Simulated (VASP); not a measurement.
Here is a VASP 6.6.1 calculation.

Contents of INCAR:

```
SYSTEM = Ti
  PREC = Accurate
  ENCUT = 500
  EDIFF = 1E-6
  ISMEAR = 1
  SIGMA = 0.15
  LREAL = .FALSE.
  LASPH = .TRUE.
  NELM = 120
  ALGO = Normal
  ISIF = 2
  LWAVE = .FALSE.
  LCHARG = .FALSE.
  GGA = PS
  NBANDS = 32
  GGA_COMPAT = .FALSE.
```

The input KPOINTS:

```
Automatic mesh
0
G
  17 17 5
  0 0 0
```

POSCAR

```
Ti
1.0
   -1.6410000000      1.6410000000     -1.6410000000
   -1.6410000000     -1.6410000000      1.6410000000
    0.0000000000      6.9175533906      6.9175533906
Ti
4
Direct
    0.0000000000      0.0000000000      0.8302790995
    0.5000000000      0.5000000000      0.1186112999
    0.0000000000      0.0000000000      0.3558338998
    0.5000000000      0.5000000000      0.5930564997
```

Potentials or basis: VASP PAW PBE potentials, release 64 (Ti_sv).

Run with:

```bash
$ cat potpaw_PBE.64/Ti_sv/POTCAR > POTCAR
$ mpirun -np 1 vasp_std > vasp.out
```

(1) What does it give for the largest force?

(2) Estimate the band gap on the k mesh.

(3) Predict the pressure.

Results:

(1) 0.283 eV/Å.

(2) zero (bands 24 and 25 overlap by 1.12 eV).

(3) -10.2 GPa.

Caveat: the cell stands under tension; the PAW data sets were made with another functional, which shifts forces and pressure a little.

Run time: the PBEsol single point behind this (4 atoms in its input) needed 14 min of wall time on one MPI rank of virtual AMD Turin. The host was shared with other jobs, which can slow a run.
